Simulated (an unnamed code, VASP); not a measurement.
# One calculation of SnTe, two programs

File POSCAR:

```
SnTe
1.0
    0.0000000000      3.1893303454      3.2850102558
    3.1893303454      0.0000000000      3.2850102558
    3.1893303454      3.1893303454      0.0000000000
Sn Te
1 1
Direct
    0.0000000000      0.0000000000      0.0000000000
    0.5000000000      0.5000000000      0.5000000000
```

File INCAR.step1:

```
PREC = Accurate ; ENCUT = 520
ISMEAR = -1 ; SIGMA = 0.02
LREAL = F ; LASPH = T
NELM = 150 ; MAGMOM = 0 0 0 0 0 0
LSORBIT = T ; GGA_COMPAT = F
NBANDS = 32 ; GGA = PE
ALGO = Normal ; EDIFF = 1E-4
LWAVE = T ; LCHARG = F
```

The input INCAR.step2:

```
PREC = Accurate ; ENCUT = 520
EDIFF = 1E-6 ; ISMEAR = -1
SIGMA = 0.02 ; LREAL = F
LASPH = T ; NELM = 150
ALGO = Normal ; ISIF = 2
LWAVE = F ; LCHARG = F
MAGMOM = 0 0 0 0 0 0 ; LORBIT = 11
LSORBIT = T ; GGA_COMPAT = F
LORBMOM = T ; METAGGA = R2SCAN
LMIXTAU = T ; NBANDS = 32
ISTART = 1
```

Contents of KPOINTS:

```
regular mesh
0
Gamma
  8 8 8
```

Input for the unnamed code:

```yaml
crystal:
  lattice:
    - [0.0, 3.1893303454, 3.2850102558]
    - [3.1893303454, 0.0, 3.2850102558]
    - [3.1893303454, 3.1893303454, 0.0]
  atoms:
    - { symbol: Sn, position: [0.0, 0.0, 0.0] }
    - { symbol: Te, position: [0.5, 0.5, 0.5] }
kpoints:
  mp_grid: { grid: [8, 8, 8] }
  band_path:
    path:
      - [0.0, 0.0, 0.0]
      - [0.5, 0.0, 0.5]
      - [0.625, 0.25, 0.625]
      - [0.375, 0.375, 0.75]
      - [0.5, 0.5, 0.5]
      - [0.5, 0.25, 0.75]
      - [0.0, 0.0, 0.5]
    npoints: 1
hamiltonian:
  xc: r2scan
scf:
  occupations: { method: fermi_dirac, width: 0.02 }
  n_extra_bands: 8
magnetization:
  noncollinear: true
  spin_orbit: true
output:
  forces: true
  stress: true
  eigenvalues: true
```

Change from the starting cell: uniaxial_z strain +3.0%.

Alike in both runs: task single point; functional r2SCAN; k mesh 8 × 8 × 8; occupations fermi-dirac, width 0.02 eV; non-collinear spin, spin-orbit coupling.

```csv
,VASP,unnamed code
version,VASP 6.6.1,unnamed code
potentials or method,"VASP PAW PBE potentials, release 64 (Sn_d, Te)","plane waves, PAW"
plane-wave cutoff (eV),520,500
valence electrons in the cell,20,30
```

The unnamed code gave:

```
pressure (GPa)                                                : -1.3
traceless stress, the component that is largest in VASP (GPa) : -1.88
```

Q: Which values does VASP return?

A: Pressure (GPa): -1.2; traceless stress, the component that is largest in VASP (GPa): -1.90.

VASP's potentials were made for PBE, not for r2SCAN. VASP's potentials hold 20 valence electrons a cell and the unnamed code's 30, so a difference there can come from the potentials and not from the codes.

Time and hardware:

|  | unnamed code | VASP |
| --- | --- | --- |
| wall time | 13 s | not given |
| run on | 2 threads | 1 core |
| processor | AMD EPYC 7R13 (Zen 3) | Intel Xeon 8259CL |
| GPUs | 1 NVIDIA H100 GPU | none |
| launch command | not recorded | `mpirun -np 1 vasp_ncl > vasp.out` |

Each run was timed once on a host shared with other jobs, which can slow it. A time includes anything else that the run computed. The unnamed code was a development build. These times show the scale of the cost.
